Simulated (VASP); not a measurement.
# CoO (Pm-3m) in VASP: notebook, part 3 of 3

VASP 6.6.1.

### 5 Single point, PBE+U

Contents of INCAR:

```
ALGO     = Normal         # electronic algorithm
EDIFF    = 1E-7           # SCF threshold, eV
ENCUT    = 520            # plane-wave cutoff, eV
GGA      = PE             # functional
ISIF     = 2              # what is computed and relaxed
ISMEAR   = 0              # smearing method
LASPH    = True           # aspherical terms in the spheres
LCHARG   = True           # write CHGCAR
LDAU     = True           # DFT+U
LDAUJ    = 0 0          
LDAUL    = 2 -1           # shell
LDAUPRINT= 1            
LDAUTYPE = 2            
LDAUU    = 4 0            # U, eV
LELF     = True           # ELF
LMAXMIX  = 4              # l up to which the mixer works
LREAL    = False          # projectors in reciprocal space
LVHAR    = True         
LWAVE    = False          # write WAVECAR
NBANDS   = 14             # bands
NELM     = 150            # most SCF steps
PREC     = Accurate       # precision mode
SIGMA    = 0.05           # smearing width, eV
```

Contents of KPOINTS:

```
k-points
0
Gamma
  16 16 16
```

Contents of POSCAR:

```
CoO
1.0
    2.6161540276      0.0000000000      0.0000000000
    0.0000000000      2.6161540276      0.0000000000
    0.0000000000      0.0000000000      2.6161540276
Co O
1 1
Direct
    0.0000000000      0.0000000000      0.0000000000
    0.5000000000      0.5000000000      0.5000000000
```

Potentials or basis: VASP PAW PBE potentials, release 64 (Co, O).

Command:

```console
cat potpaw_PBE.64/Co/POTCAR potpaw_PBE.64/O/POTCAR > POTCAR
mpirun -np 1 vasp_std > vasp.out
```

OUTCAR:

```text
EDIFF = 1E-7
   ENCUT = 520
   GGA = PE
   ISIF = 2
   ISMEAR = 0
   LASPH = True
   LREAL = False
   NELM = 150
   PREC = Accurate

 ion  position               nearest neighbor table
   1  0.000  0.000  0.000-   2 2.27   2 2.27   2 2.27   2 2.27   2 2.27   2 2.27   2 2.27   2 2.27

   2  0.500  0.500  0.500-   1 2.27   1 2.27   1 2.27   1 2.27   1 2.27   1 2.27   1 2.27   1 2.27

  LATTYP: Found a simple cubic cell.
 ALAT       =     2.6161540276

  Lattice vectors:

 A1 = (   2.6161540276,   0.0000000000,   0.0000000000)
 A2 = (   0.0000000000,   2.6161540276,   0.0000000000)
 A3 = (   0.0000000000,   0.0000000000,   2.6161540276)

Analysis of symmetry for initial positions (statically):
=====================================================================
 Subroutine PRICEL returns:
 Original cell was already a primitive cell.

 Routine SETGRP: Setting up the symmetry group for a
 simple cubic supercell.

 Subroutine GETGRP returns: Found 48 space group operations
 (whereof 48 operations were pure point group operations)
 out of a pool of 48 trial point group operations.

The static configuration has the point symmetry O_h .

Analysis of symmetry for dynamics (positions and initial velocities):
=====================================================================
 Subroutine PRICEL returns:
 Original cell was already a primitive cell.

 Routine SETGRP: Setting up the symmetry group for a
 simple cubic supercell.

 Subroutine GETGRP returns: Found 48 space group operations
 (whereof 48 operations were pure point group operations)
 out of a pool of 48 trial point group operations.

The dynamic configuration has the point symmetry O_h .

 Subroutine INISYM returns: Found 48 space group operations
 (whereof 48 operations are pure point group operations),
 and found     1 'primitive' translations

----------------------------------------------------------------------------------------

                                     Primitive cell

  volume of cell :      17.9056

  direct lattice vectors                    reciprocal lattice vectors
     2.616154028  0.000000000  0.000000000     0.382240491  0.000000000  0.000000000
     0.000000000  2.616154028  0.000000000     0.000000000  0.382240491  0.000000000
     0.000000000  0.000000000  2.616154028     0.000000000  0.000000000  0.382240491

  length of vectors
     2.616154028  2.616154028  2.616154028     0.382240491  0.382240491  0.382240491

  position of ions in fractional coordinates (direct lattice)
     0.000000000  0.000000000  0.000000000
     0.500000000  0.500000000  0.500000000

  ion indices of the primitive-cell ions
   primitive index   ion index
                 1           1
                 2           2

----------------------------------------------------------------------------------------

 KPOINTS: k-points

Automatic generation of k-mesh.
[... 89 lines left out ...]
  Thomas-Fermi vector in A             =   2.648957
   LORBIT       =      0    0 simple, 1 ext, 2 COOP (PROOUT), +10 PAW based schemes
 LDA+U is selected, type is set to LDAUTYPE =  2
   angular momentum for each species LDAUL =     2   -1
   U (eV)           for each species LDAUU =   4.0  0.0
   J (eV)           for each species LDAUJ =   0.0  0.0
   GGA     = PE    functional components
   LHFCALC =     F    Hartree Fock is set to
   AEXX    =    0.0000 exact exchange contribution
   IVDW    =     0    specifies the selected vdW correction
   LEPSILON=     F    determine dielectric tensor
   LRPA    =     F    only Hartree local field effects (RPA)
 non-spin polarized calculation
 Gauss-broadening in eV      SIGMA  =   0.05
  energy-cutoff  :      520.00
  volume of cell :       17.91
 maximum number of plane-waves:       500
 NGX is ok and might be reduce to    20
   NGX =  9   NGY =  9   NGZ =  9

atom =   1  type =  1  l = 2

 onsite density matrix

spin component  1

  0.6133  0.0000 -0.0000 -0.0000 -0.0000
  0.0000  0.6133  0.0000  0.0000  0.0000
 -0.0000  0.0000  0.9398  0.0000 -0.0000
 -0.0000  0.0000  0.0000  0.6133 -0.0000
 -0.0000  0.0000 -0.0000 -0.0000  0.9398

spin component  2

  0.6133  0.0000 -0.0000 -0.0000 -0.0000
  0.0000  0.6133  0.0000  0.0000  0.0000
 -0.0000  0.0000  0.9398  0.0000 -0.0000
 -0.0000  0.0000  0.0000  0.6133 -0.0000
 -0.0000  0.0000 -0.0000 -0.0000  0.9398

 occupancies and eigenvectors

  o =  0.6133  v =  1.0000  0.0000  0.0000  0.0000  0.0000  0.0000  0.0000  0.0000  0.0000  0.0000      0.0000  0.0000  0.0000  0.0000  0.0000  0.0000  0.0000  0.0000  0.0000  0.0000
  o =  0.6133  v =  0.0000  0.0000  0.0000  0.0000  0.0000  1.0000  0.0000  0.0000  0.0000  0.0000      0.0000  0.0000  0.0000  0.0000  0.0000  0.0000  0.0000  0.0000  0.0000  0.0000
  o =  0.6133  v =  0.0000  0.1407  0.0000 -0.9900  0.0000  0.0000  0.0000  0.0000  0.0000  0.0000      0.0000  0.0000  0.0000  0.0000  0.0000  0.0000  0.0000  0.0000  0.0000  0.0000
  o =  0.6133  v =  0.0000  0.0000  0.0000  0.0000  0.0000  0.0000  0.1407  0.0000 -0.9900  0.0000      0.0000  0.0000  0.0000  0.0000  0.0000  0.0000  0.0000  0.0000  0.0000  0.0000
  o =  0.6133  v =  0.0000  0.9900  0.0000  0.1407 -0.0000  0.0000  0.0000  0.0000  0.0000  0.0000      0.0000  0.0000  0.0000  0.0000  0.0000  0.0000  0.0000  0.0000  0.0000  0.0000
  o =  0.6133  v =  0.0000  0.0000  0.0000  0.0000  0.0000  0.0000  0.9900  0.0000  0.1407 -0.0000      0.0000  0.0000  0.0000  0.0000  0.0000  0.0000  0.0000  0.0000  0.0000  0.0000
  o =  0.9398  v =  0.0000  0.0000  0.0000  0.0000  0.0000  0.0000  0.0000 -0.9995  0.0000 -0.0312      0.0000  0.0000  0.0000  0.0000  0.0000  0.0000  0.0000  0.0000  0.0000  0.0000
  o =  0.9398  v =  0.0000  0.0000 -0.9995  0.0000 -0.0312  0.0000  0.0000  0.0000  0.0000  0.0000      0.0000  0.0000  0.0000  0.0000  0.0000  0.0000  0.0000  0.0000  0.0000  0.0000
  o =  0.9398  v =  0.0000  0.0000  0.0000  0.0000  0.0000  0.0000  0.0000 -0.0312  0.0000  0.9995      0.0000  0.0000  0.0000  0.0000  0.0000  0.0000  0.0000  0.0000  0.0000  0.0000
  o =  0.9398  v =  0.0000  0.0000 -0.0312  0.0000  0.9995  0.0000  0.0000  0.0000  0.0000  0.0000      0.0000  0.0000  0.0000  0.0000  0.0000  0.0000  0.0000  0.0000  0.0000  0.0000

 number of electron      14.9999995 magnetization

 Free energy of the ion-electron system (eV)
  ---------------------------------------------------
  ext. energy  EPLUGINS =         0.00000000
  ---------------------------------------------------
  free energy    TOTEN  =        -8.21961200 eV

  energy without entropy =       -8.21483789  energy(sigma->0) =       -8.21722495

 E-fermi :   8.1515     XC(G=0): -12.9818

 val. band max:        8.1506487240   @ k =   0.1875   0.1250   0.0000
 cond. band min:       8.1530068451   @ k =   0.3750   0.2500   0.1875
 fundamental gap:      0.0023581211
 Fermi energy:         8.1515425771

 k-point     1 :       0.0000    0.0000    0.0000
  band No.  band energies     occupation
      1     -12.0488      2.00000
      2       4.4775      2.00000
      3       4.4776      2.00000
      4       5.4343      2.00000
      5       5.4343      2.00000
      6       5.4343      2.00000
      7       8.0694      1.97989
      8       8.0694      1.97988
      9       8.0694      1.97987
     10       9.6208      0.00000
     11      23.5572      0.00000
     12      23.5572      0.00000
     13      28.9721      0.00000
     14      28.9721      0.00000
[... 377 lines left out ...]
      1     -10.7732      2.00000
      2       0.1268      2.00000
      3       4.2385      2.00000
      4       4.7493      2.00000
      5       4.9753      2.00000
      6       7.2978      2.00000
      7       8.0416      1.99812
      8       8.7021      0.00000
      9       9.0295      0.00000
     10      15.8141      0.00000
     11      16.5227      0.00000
     12      24.5756      0.00000
     13      25.4658      0.00000
     14      27.2285      0.00000

 [... further k-points ...]
[... 5 lines left out ...]
  --------------------------------------------------------------------------------------
  -------------------------------------------------------------------------------------
  Total       -1.7693787     -1.7693787     -1.7693787     -0.0000000     -0.0000000      0.0000000
  in kB     -158.3220625   -158.3220625   -158.3220625     -0.0000000     -0.0000000      0.0000000
  external PRESSURE =    -158.3220625 kB  Pullay stress =       0.0000000 kB

 VOLUME and BASIS-vectors are now :
 -----------------------------------------------------------------------------
  energy-cutoff  :      520.00
  volume of cell :       17.91
      direct lattice vectors                 reciprocal lattice vectors
     2.616154028  0.000000000  0.000000000     0.382240491  0.000000000  0.000000000
     0.000000000  2.616154028  0.000000000     0.000000000  0.382240491  0.000000000
     0.000000000  0.000000000  2.616154028     0.000000000  0.000000000  0.382240491

 POSITION                                       TOTAL-FORCE (eV/Angst)
 -----------------------------------------------------------------------------------
      0.00000      0.00000      0.00000         0.000000      0.000000      0.000000
      1.30808      1.30808      1.30808         0.000000      0.000000      0.000000
 -----------------------------------------------------------------------------------
    total drift:                                0.000000      0.000000      0.000000

  FREE ENERGIE OF THE ION-ELECTRON SYSTEM (eV)
  ---------------------------------------------------
  free  energy   TOTEN  =        -8.2196120015 eV

  energy  without entropy=       -8.2148378927  energy(sigma->0) =       -8.21722495
```

It took 22 s on 1 thread of AMD EPYC 9R45 (Zen 5), shared host; peak memory 0.13 GiB.

Results:

```
Free energy            : -8.2196 eV
Pressure               : -15.8 GPa
Band gap on the k mesh : zero (an odd number of electrons rules out a gap without spin polarisation)
```

Eigenvalues of the final occupation matrices:
```tsv
site	spin	trace	eigenvalues
site 1 d	1	3.72	0.61 0.61 0.61 0.94 0.94
site 1 d	2	3.72	0.61 0.61 0.61 0.94 0.94
```

Caveat: the cell stands under tension; an odd number of electrons without spin polarisation forces a metal; a magnetic or distorted state may lie lower; the run has no spin polarisation; U without spin polarisation on a metal has little footing. Spin polarisation is off, so any magnetic state and its effect on volume and gap are missing.

### 6 Relaxation of cell and atoms, PBE

Contents of INCAR:

```
SYSTEM = CoO
ALGO = Normal
EDIFF = 1E-6
EDIFFG = -0.01
ENCUT = 600
GGA = PE
IBRION = 2
ISIF = 3
ISMEAR = 0
LASPH = .TRUE.
LCHARG = .FALSE.
LREAL = .FALSE.
LWAVE = .FALSE.
NELM = 60
NSW = 80
PREC = Accurate
SIGMA = 0.1
```

Contents of KPOINTS:

```
k-points
0
G
  16 16 16
  0 0 0
```

POSCAR is that of step 5.

Potentials or basis: VASP PAW PBE potentials, release 64 (Co, O).

Command:

```console
cat potpaw_PBE.64/Co/POTCAR potpaw_PBE.64/O/POTCAR > POTCAR
mpirun -np 1 vasp_std > vasp.out
```

Run time: 54 s. Hardware: 1 thread of AMD EPYC 9R45 (Zen 5), shared host; peak memory 0.16 GiB.

Results (log left out):

```
Free energy                           : -11.8934 eV
Relaxed volume                        : 8.32 Å³/atom
Relaxed cell                          : a = 2.553 Å, b = 2.553 Å, c = 2.553 Å, α = 90.00°, β = 90.00°, γ = 90.00°
Space group after relaxing (to 0.1 Å) : Pm-3m (No. 221)
Energy gained by relaxing             : 30.5 meV/atom
Ionic steps                           : 3
Pressure after relaxing               : 0.0 GPa
Band gap on the k mesh                : zero (an odd number of electrons rules out a gap without spin polarisation)
```

Step by step:
```tsv
step	energy change (eV)	largest force (eV/Å)	pressure (GPa)	volume (Å³)
1	0.0000	0.0000	-14.37	17.91
2	-0.0342	0.0000	12.07	15.90
3	-0.0609	0.0000	0.03	16.65
```

Final structure:
```cif
data_structure
_symmetry_space_group_name_H-M 'P 1'
_symmetry_Int_Tables_number 1
_cell_length_a 2.5535
_cell_length_b 2.5535
_cell_length_c 2.5535
_cell_angle_alpha 90.000
_cell_angle_beta 90.000
_cell_angle_gamma 90.000
_cell_volume 16.65
loop_
_atom_site_label
_atom_site_type_symbol
_atom_site_fract_x
_atom_site_fract_y
_atom_site_fract_z
_atom_site_occupancy
Co1 Co 0.00000 0.00000 0.00000 1
O1 O 0.50000 0.50000 0.50000 1
```

Levels at points of the mesh, in eV from the Fermi level:
| k point | band 5 | band 6 | band 7 | band 8 | band 9 | band 10 |
| --- | --- | --- | --- | --- | --- | --- |
| (0.00, 0.00, 0.00) | -3.13 | -3.13 | -0.44 | -0.44 | -0.44 | 1.57 |
| (0.50, 0.00, 0.00) | -2.68 | -0.34 | -0.04 | 0.87 | 0.87 | 6.96 |
| (0.50, 0.50, 0.00) | -2.21 | -1.32 | -1.18 | -1.18 | 0.24 | 7.00 |
| (0.50, 0.50, 0.50) | 0.28 | 0.28 | 1.20 | 1.20 | 1.20 | 7.38 |

Caveat: an odd number of electrons without spin polarisation forces a metal; a magnetic or distorted state may lie lower; the run has no spin polarisation; semilocal functionals often make such compounds metallic where correlation or magnetic order opens a gap, which also shifts bond lengths. Spin polarisation is off, so any magnetic state and its effect on volume and gap are missing.

### 7 The runs side by side

| task | level | spin | U | cell | k mesh | cutoff (eV) | smearing | gap on the mesh (eV) | pressure (GPa) |
| --- | --- | --- | --- | --- | --- | --- | --- | --- | --- |
| single point | PBE | collinear, ferromagnetic start | - | a = 2.616 Å, 2 atoms | 8 × 8 × 8 | 520 | gaussian 0.1 eV | none | -0.4 |
| single point | PBE | off | - | a = 2.556 Å, 2 atoms | 16 × 16 × 16 | 520 | gaussian 0.1 eV | none | -0.5 |
| single point | PBE | off | - | a = 2.616 Å, 2 atoms | 16 × 16 × 16 | 520 | gaussian 0.1 eV | none | -14.2 |
| single point | PBE+U | off | Co d U = 4.0 eV | a = 2.616 Å, 2 atoms | 16 × 16 × 16 | 520 | gaussian 0.05 eV | none | -15.8 |
| relaxation of cell and atoms | PBE | off | - | relaxed from a = 2.616 Å, 2 atoms | 16 × 16 × 16 | 600 | gaussian 0.1 eV | none | 0.0 |

Alike in all rows: potentials or basis VASP PAW PBE potentials, release 64 (Co, O).

The pressure there spans -15.8 GPa (PBE+U) to -0.4 GPa (PBE); a positive pressure means that this level wants a larger cell, a negative one a smaller.

Caveats: semilocal functionals often make such compounds metallic where correlation or magnetic order opens a gap, which also shifts bond lengths (at least some runs); an odd number of electrons without spin polarisation forces a metal (at least some runs); a magnetic or distorted state may lie lower (at least some runs); the cell stands under tension (at least some runs); a cell with one magnetic atom can't hold antiferromagnetic order, which such compounds often take (at least some runs); U without spin polarisation on a metal has little footing (at least some runs).

Total energies depend on the potentials used, so only differences within one code and one set of settings carry meaning.
